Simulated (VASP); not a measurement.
# BeAl (P6_3/mmc) in VASP: further runs

BeAl is run at these levels: PBE; tasks: single point, relaxation of cell and atoms.

Everything below comes from runs of VASP 6.6.1. Logs are shortened: lines on timing, memory, paths and dates and some standing lists are left out, and cuts for length are marked.

## (1) The cell of the first run

Symmetry: P6_3/mmc, No. 194, hexagonal system. Conventional cell: a = 3.148 Å, b = 3.148 Å, c = 4.912 Å, α = 90.00°, β = 90.00°, γ = 120.00°. Within 2.9 Å of Be (site symmetry -3m) lie 6 Al at 2.19 Å and 2 Be at 2.46 Å. Within 2.9 Å of Al (site symmetry -6m2) lie 6 Be at 2.19 Å.

The cell was generated, and may not be a known phase.

## (2) Single point, PBE

Contents of INCAR:

```
SYSTEM = BeAl
PREC = Accurate ; ENCUT = 520
EDIFF = 1E-7 ; ISMEAR = 0
SIGMA = 0.1 ; LREAL = .FALSE.
LASPH = .TRUE. ; NELM = 80
ALGO = Fast ; ISIF = 2
LWAVE = .FALSE. ; LCHARG = .FALSE.
GGA = PE ; NBANDS = 13
```

Contents of KPOINTS:

```
regular mesh
0
G
  6 6 4
  0 0 0
```

Contents of POSCAR:

```
BeAl
1.0
    3.1480963600      0.0000000000      0.0000000000
   -1.5740481800      2.7263314200      0.0000000000
    0.0000000000      0.0000000000      4.9115349000
Be Al
2 2
Direct
    0.0000000000      0.0000000000      0.0000000000
    0.0000000000      0.0000000000      0.5000000000
    0.3333333300      0.6666666700      0.2500000000
    0.6666666700      0.3333333300      0.7500000000
```

Potentials or basis: VASP PAW PBE potentials, release 64 (Be, Al).

On the command line:

```
> cat potpaw_PBE.64/Be/POTCAR potpaw_PBE.64/Al/POTCAR > POTCAR
> mpirun -np 1 vasp_std > vasp.out
```

OUTCAR:

```text
SYSTEM = BeAl
   PREC = Accurate
   ENCUT = 520
   EDIFF = 1E-7
   ISMEAR = 0
   LREAL = .FALSE.
   LASPH = .TRUE.
   NELM = 80
   ISIF = 2
   GGA = PE

 ion  position               nearest neighbor table
   1  0.000  0.000  0.000-   3 2.19   4 2.19   3 2.19   4 2.19   4 2.19   3 2.19
   2  0.000  0.000  0.500-   3 2.19   4 2.19   3 2.19   4 2.19   4 2.19   3 2.19
   3  0.333  0.667  0.250-   1 2.19   2 2.19   1 2.19   2 2.19   1 2.19   2 2.19   4 3.06   4 3.06
                             4 3.06   4 3.06   4 3.06   4 3.06
   4  0.667  0.333  0.750-   1 2.19   2 2.19   1 2.19   2 2.19   1 2.19   2 2.19   3 3.06   3 3.06
                             3 3.06   3 3.06   3 3.06   3 3.06

  LATTYP: Found a hexagonal cell.
 ALAT       =     3.1480963600
 C/A-ratio  =     1.5601602805

  Lattice vectors:

 A1 = (   3.1480963600,   0.0000000000,   0.0000000000)
 A2 = (  -1.5740481800,   2.7263314200,   0.0000000000)
 A3 = (   0.0000000000,   0.0000000000,   4.9115349000)

Analysis of symmetry for initial positions (statically):
=====================================================================
 Subroutine PRICEL returns:
 Original cell was already a primitive cell.

 Routine SETGRP: Setting up the symmetry group for a
 hexagonal supercell.

 Subroutine GETGRP returns: Found 24 space group operations
 (whereof 12 operations were pure point group operations)
 out of a pool of 24 trial point group operations.

The static configuration has the point symmetry D_3d.
 The point group associated with its full space group is D_6h.

Analysis of symmetry for dynamics (positions and initial velocities):
=====================================================================
 Subroutine PRICEL returns:
 Original cell was already a primitive cell.

 Routine SETGRP: Setting up the symmetry group for a
 hexagonal supercell.

 Subroutine GETGRP returns: Found 24 space group operations
 (whereof 12 operations were pure point group operations)
 out of a pool of 24 trial point group operations.

The dynamic configuration has the point symmetry D_3d.
 The point group associated with its full space group is D_6h.

 Subroutine INISYM returns: Found 24 space group operations
 (whereof 12 operations are pure point group operations),
 and found     1 'primitive' translations

----------------------------------------------------------------------------------------

                                     Primitive cell

  volume of cell :      42.1545

  direct lattice vectors                    reciprocal lattice vectors
     3.148096360  0.000000000  0.000000000     0.317652284  0.183396632  0.000000000
    -1.574048180  2.726331420  0.000000000     0.000000000  0.366793264  0.000000000
[... 102 lines left out ...]
   IALGO  =     68    algorithm
   IMIX   =      4    mixing-type and parameters
     AMIX     =   0.40;   BMIX     =  1.00
     AMIX_MAG =   1.60;   BMIX_MAG =  1.00
  volume/ion in A,a.u.               =      10.54        71.12
  Fermi-wavevector in a.u.,A,eV,Ry     =   1.013429  1.915104 13.973718  1.027039
  Thomas-Fermi vector in A             =   2.146598
   LORBIT       =      0    0 simple, 1 ext, 2 COOP (PROOUT), +10 PAW based schemes
   GGA     = PE    functional components
   LHFCALC =     F    Hartree Fock is set to
   AEXX    =    0.0000 exact exchange contribution
   IVDW    =     0    specifies the selected vdW correction
   LEPSILON=     F    determine dielectric tensor
   LRPA    =     F    only Hartree local field effects (RPA)
 non-spin polarized calculation
 RMM-DIIS sequential band-by-band and
 Gauss-broadening in eV      SIGMA  =   0.10
  energy-cutoff  :      520.00
  volume of cell :       42.15
 maximum number of plane-waves:      1164
 NGX is ok and might be reduce to    24

 number of electron      10.0000000 magnetization

 Free energy of the ion-electron system (eV)
  ---------------------------------------------------
  ext. energy  EPLUGINS =         0.00000000
  ---------------------------------------------------
  free energy    TOTEN  =       -11.99427266 eV

  energy without entropy =      -11.98441259  energy(sigma->0) =      -11.98934262

 E-fermi :   8.8098     XC(G=0): -10.8249

 val. band max:        8.7907961563   @ k =   0.0000   0.0000   0.5000
 cond. band min:       8.8317922959   @ k =   0.3333   0.0000   0.0000
 fundamental gap:      0.0409961396
 Fermi energy:         8.8097508569

 k-point     1 :       0.0000    0.0000    0.0000
  band No.  band energies     occupation
      1      -3.0106      2.00000
      2       1.8140      2.00000
      3       2.9420      2.00000
      4      11.2620      0.00000
      5      11.2620      0.00000
      6      15.1434      0.00000
      7      15.1434      0.00000
      8      15.3909      0.00000
      9      15.3909      0.00000
     10      16.3637      0.00000
     11      17.0319      0.00000
     12      18.8474      0.00000
     13      19.4279      0.00000
[... 306 lines left out ...]
  band No.  band energies     occupation
      1       4.0187      2.00000
      2       4.0187      2.00000
      3       4.1136      2.00000
      4       4.1136      2.00000
      5       4.1404      2.00000
      6       4.1404      2.00000
      7      13.8605      0.00000
      8      13.8605      0.00000
      9      15.4443      0.00000
     10      15.4443      0.00000
     11      16.9265      0.00000
     12      16.9265      0.00000
     13      20.6374      0.00000

------------------------ aborting loop because EDIFF is reached ----------------------------------------

  FORCE on cell =-STRESS in cart. coord.  units (eV):
  Direction    XX          YY          ZZ          XY          YZ          ZX
  --------------------------------------------------------------------------------------
  -------------------------------------------------------------------------------------
  Total       11.3609065     11.3609065      4.2554070      0.0000000      0.0000000     -0.0000000
  in kB      431.7970477    431.7970472    161.7364057      0.0000000      0.0000000     -0.0000000
  external PRESSURE =     341.7768335 kB  Pullay stress =       0.0000000 kB

 VOLUME and BASIS-vectors are now :
 -----------------------------------------------------------------------------
  energy-cutoff  :      520.00
  volume of cell :       42.15
      direct lattice vectors                 reciprocal lattice vectors
     3.148096360  0.000000000  0.000000000     0.317652284  0.183396632  0.000000000
    -1.574048180  2.726331420  0.000000000     0.000000000  0.366793264  0.000000000
     0.000000000  0.000000000  4.911534900     0.000000000  0.000000000  0.203602340

 POSITION                                       TOTAL-FORCE (eV/Angst)
 -----------------------------------------------------------------------------------
      0.00000      0.00000      0.00000        -0.000000      0.000000      0.000000
      0.00000      0.00000      2.45577        -0.000000      0.000000      0.000000
     -0.00000      1.81755      1.22788        -0.000000     -0.000000      0.000000
      1.57405      0.90878      3.68365         0.000000      0.000000     -0.000000
 -----------------------------------------------------------------------------------
    total drift:                               -0.000000      0.000000      0.000000

  FREE ENERGIE OF THE ION-ELECTRON SYSTEM (eV)
  ---------------------------------------------------
  free  energy   TOTEN  =       -11.9942726591 eV

  energy  without entropy=      -11.9844125870  energy(sigma->0) =      -11.98934262
```

OSZICAR:

```text
N       E                     dE             d eps       ncg     rms          rms(c)
DAV:   1     0.660981175129E+01    0.66098E+01   -0.41092E+03   546   0.637E+02
DAV:   2    -0.120175696301E+02   -0.18627E+02   -0.17780E+02   732   0.994E+01
DAV:   3    -0.126204364521E+02   -0.60287E+00   -0.59976E+00   735   0.149E+01
DAV:   4    -0.126263159216E+02   -0.58795E-02   -0.58790E-02   641   0.192E+00
DAV:   5    -0.126264575561E+02   -0.14163E-03   -0.14163E-03   737   0.293E-01    0.396E+00
RMM:   6    -0.121471982455E+02    0.47926E+00   -0.29768E-01   554   0.323E+00    0.211E+00
RMM:   7    -0.119954145946E+02    0.15178E+00   -0.38119E-01   594   0.270E+00    0.316E-01
RMM:   8    -0.119944814174E+02    0.93318E-03   -0.14794E-02   591   0.109E+00    0.125E-01
RMM:   9    -0.119942410919E+02    0.24033E-03   -0.24851E-03   649   0.385E-01    0.359E-02
RMM:  10    -0.119942620904E+02   -0.20999E-04   -0.38760E-04   622   0.198E-01    0.224E-02
RMM:  11    -0.119942704636E+02   -0.83732E-05   -0.10455E-04   648   0.824E-02    0.783E-03
RMM:  12    -0.119942722983E+02   -0.18347E-05   -0.21215E-05   688   0.411E-02    0.531E-03
RMM:  13    -0.119942725181E+02   -0.21980E-06   -0.65914E-06   667   0.199E-02    0.240E-03
RMM:  14    -0.119942726482E+02   -0.13017E-06   -0.19774E-06   603   0.105E-02    0.181E-03
RMM:  15    -0.119942726591E+02   -0.10829E-07   -0.15191E-07   405   0.221E-03
   1 F= -.11994273E+02 E0= -.11989343E+02  d E =-.986007E-02
```

stdout:

```text
POSCAR found type information on POSCAR BeAl
 POSCAR found :  2 types and       4 ions
 scaLAPACK will be used
 LDA part: xc-table for (Slater+PW92), standard interpolation
 POSCAR, INCAR and KPOINTS ok, starting setup
 FFT: planning ... GRIDC
 FFT: planning ... GRID_SOFT
 FFT: planning ... GRID
 WAVECAR not read
 entering main loop
```

It took 6.9 s on 1 thread of Intel Xeon Platinum 8559C (Emerald Rapids), shared host; peak memory 0.14 GiB.

What came out:

| Item | Value |
| --- | --- |
| Free energy | -11.9943 eV |
| Pressure | 34.2 GPa |
| Band gap on the k mesh | zero (bands 5 and 6 overlap by 8.48 eV) |

Caveat: the k points lie up to 0.38 Å⁻¹ apart, too coarse for converged energies and pressures of a metal.

## (3) Single point, PBE

This run uses another cell than the first one, of 13.28 Å³/atom.

Contents of INCAR:

```
PREC     = Accurate       # precision mode
ENCUT    = 520            # plane-wave cutoff, eV
EDIFF    = 1E-7           # SCF threshold, eV
ISMEAR   = 0              # smearing method
SIGMA    = 0.1            # smearing width, eV
LREAL    = False          # projectors in reciprocal space
LASPH    = True           # aspherical terms in the spheres
NELM     = 60             # most SCF steps
ALGO     = Fast           # electronic algorithm
ISIF     = 2              # what is computed and relaxed
LWAVE    = False          # write WAVECAR
LCHARG   = True           # write CHGCAR
GGA      = PE             # functional
LELF     = True           # ELF
LVHAR    = True         
NBANDS   = 13             # bands
```

Contents of KPOINTS:

```
regular mesh
0
Gamma
  6 6 4
```

Contents of POSCAR:

```
BeAl
1.0
    3.8064047964      0.0000000000      0.0000000000
   -1.9032023982      3.2964432507      0.0000000000
    0.0000000000      0.0000000000      4.2333335852
Be Al
2 2
Direct
    0.0000000000      0.0000000000      0.0000000000
    0.0000000000      0.0000000000      0.5000000000
    0.3333333333      0.6666666667      0.2500000000
    0.6666666667      0.3333333333      0.7500000000
```

Potentials or basis: VASP PAW PBE potentials, release 64 (Be, Al).

On the command line:

```
> cat potpaw_PBE.64/Be/POTCAR potpaw_PBE.64/Al/POTCAR > POTCAR
> mpirun -np 1 vasp_std > vasp.out
```

Run time: 9.2 s. Hardware: 1 thread of Intel Xeon Platinum 8559C (Emerald Rapids), shared host; peak memory 0.15 GiB.

Results (log left out):

* Free energy: -14.3511 eV
* Pressure: 0.0 GPa
* Band gap on the k mesh: zero (bands 5 and 6 overlap by 5.61 eV)

Levels at points of the mesh, in eV from the Fermi level:
```tsv
k point	band 2	band 3	band 4	band 5	band 6	band 7	band 8	band 9
(0.00, 0.00, 0.00)	-3.57	-2.39	-0.15	-0.15	2.29	2.29	4.75	5.20
(0.50, 0.00, 0.00)	-6.98	-2.25	-1.89	-0.43	0.31	1.18	2.42	4.36
(0.00, 0.00, 0.50)	-8.36	1.73	1.73	1.73	1.73	3.69	3.69	4.39
(0.50, 0.00, 0.50)	-5.51	-5.12	-5.12	-0.34	-0.34	2.00	2.00	8.86
```

Caveat: the k points lie up to 0.37 Å⁻¹ apart, too coarse for converged energies and pressures of a metal.

## (4) Relaxation of cell and atoms, PBE

Contents of INCAR:

```
SYSTEM = BeAl
ALGO = Normal
EDIFF = 1E-6
EDIFFG = -0.04
ENCUT = 600
GGA = PE
IBRION = 2
ISIF = 3
ISMEAR = 0
LASPH = .TRUE.
LCHARG = .FALSE.
LREAL = .FALSE.
LWAVE = .FALSE.
NELM = 60
NSW = 90
PREC = Accurate
SIGMA = 0.1
```

Contents of KPOINTS:

```
k-points
0
G
  6 6 4
  0 0 0
```

Contents of POSCAR:

```
BeAl
1.0
    3.1480963600      0.0000000000      0.0000000000
   -1.5740481800      2.7263314200      0.0000000000
    0.0000000000      0.0000000000      4.9115349000
Be Al
2 2
Direct
    0.0000000000      0.0000000000      0.0000000000
    0.0000000000      0.0000000000      0.5000000000
    0.3333333300      0.6666666700      0.2500000000
    0.6666666700      0.3333333300      0.7500000000
```

On the command line:

```
> cat potpaw_PBE.64/Be/POTCAR potpaw_PBE.64/Al/POTCAR > POTCAR
> mpirun -np 1 vasp_std > vasp.out
```

Wall time 34 s (1 thread of Intel Xeon Platinum 8559C (Emerald Rapids), shared host); peak memory 0.17 GiB.

Results (log left out):

| Item | Value |
| --- | --- |
| Free energy | -14.3498 eV |
| Relaxed volume | 13.26 Å³/atom |
| Relaxed cell | a = 3.801 Å, b = 3.801 Å, c = 4.239 Å, α = 90.00°, β = 90.00°, γ = 120.00° |
| Space group after relaxing (to 0.1 Å) | P6_3/mmc (No. 194) |
| Energy gained by relaxing | 588.8 meV/atom |
| Ionic steps | 10 |
| Pressure after relaxing | 0.2 GPa |
| Band gap on the k mesh | zero (bands 5 and 6 overlap by 5.63 eV) |

Stress tensor (GPa, compression positive):
```
 0.38  0.00  0.00
 0.00  0.38  0.00
 0.00  0.00 -0.25
```

The path:
```
step  energy change (eV)  largest force (eV/Å)  pressure (GPa)  volume (Å³)
   1              0.0000                0.0000           34.18        42.15
   2             -1.5603                0.0000           -3.48        57.29
   3             -1.5604                0.0000           -4.22        57.91
   4             -2.0312                0.0000           -6.07        58.23
   5             -2.1696                0.0000           -6.30        58.14
   6             -2.1183                0.0000           -4.73        57.31
   7             -2.2553                0.0000           -6.12        57.91
   8             -2.3486                0.0000            1.07        52.48
   9             -2.3519                0.0000           -0.21        53.25
  10             -2.3553                0.0000            0.17        53.04
```

Final structure:
```cif
data_structure
_symmetry_space_group_name_H-M 'P 1'
_symmetry_Int_Tables_number 1
_cell_length_a 3.8010
_cell_length_b 3.8010
_cell_length_c 4.2390
_cell_angle_alpha 90.000
_cell_angle_beta 90.000
_cell_angle_gamma 120.000
_cell_volume 53.04
loop_
_atom_site_label
_atom_site_type_symbol
_atom_site_fract_x
_atom_site_fract_y
_atom_site_fract_z
_atom_site_occupancy
Be1 Be 0.00000 0.00000 0.00000 1
Be2 Be 0.00000 0.00000 0.50000 1
Al1 Al 0.33333 0.66667 0.25000 1
Al2 Al 0.66667 0.33333 0.75000 1
```

Levels at points of the mesh, in eV from the Fermi level:
| k point | band 1 | band 2 | band 3 | band 4 | band 5 | band 6 | band 7 | band 8 | band 9 |
| --- | --- | --- | --- | --- | --- | --- | --- | --- | --- |
| (0.00, 0.00, 0.00) | -10.23 | -3.60 | -2.42 | -0.14 | -0.14 | 2.31 | 2.31 | 4.79 | 6.38 |
| (0.50, 0.00, 0.00) | -7.31 | -6.98 | -2.24 | -1.90 | -0.46 | 0.33 | 1.15 | 2.40 | 4.35 |
| (0.00, 0.00, 0.50) | -8.38 | -8.38 | 1.73 | 1.73 | 1.73 | 1.73 | 3.68 | 3.68 | 4.40 |
| (0.50, 0.00, 0.50) | -5.52 | -5.52 | -5.13 | -5.13 | -0.34 | -0.34 | 2.01 | 2.01 | 8.83 |

Caveat: the k points lie up to 0.37 Å⁻¹ apart in the final cell, too coarse for converged energies and pressures of a metal; the volume moved by over 15 % at a fixed basis, so the end points are rough.

## (5) The runs side by side

```tsv
task	cell	cutoff (eV)	gap on the mesh (eV)	pressure (GPa)
single point	a = 3.148, b = 3.148, c = 4.912 Å, angles 90.0, 90.0, 120.0°, 4 atoms	520	none	34.2
single point	a = 3.806, b = 3.806, c = 4.233 Å, angles 90.0, 90.0, 120.0°, 4 atoms	520	none	0.0
relaxation of cell and atoms	relaxed from a = 3.148, b = 3.148, c = 4.912 Å, angles 90.0, 90.0, 120.0°, 4 atoms	600	none	0.2
```

Alike in all rows: level PBE; potentials or basis VASP PAW PBE potentials, release 64 (Be, Al); no spin polarisation; k mesh 6 × 6 × 4; smearing gaussian 0.1 eV.

Caveats: all runs use coarse meshes; the volume moved by over 15 % at a fixed basis, so the end points are rough (at least some runs).

Total energies depend on the potentials used, so only differences within one code and one set of settings carry meaning.

The gap in the log of VASP goes by the Fermi energy; the results here count the filled bands.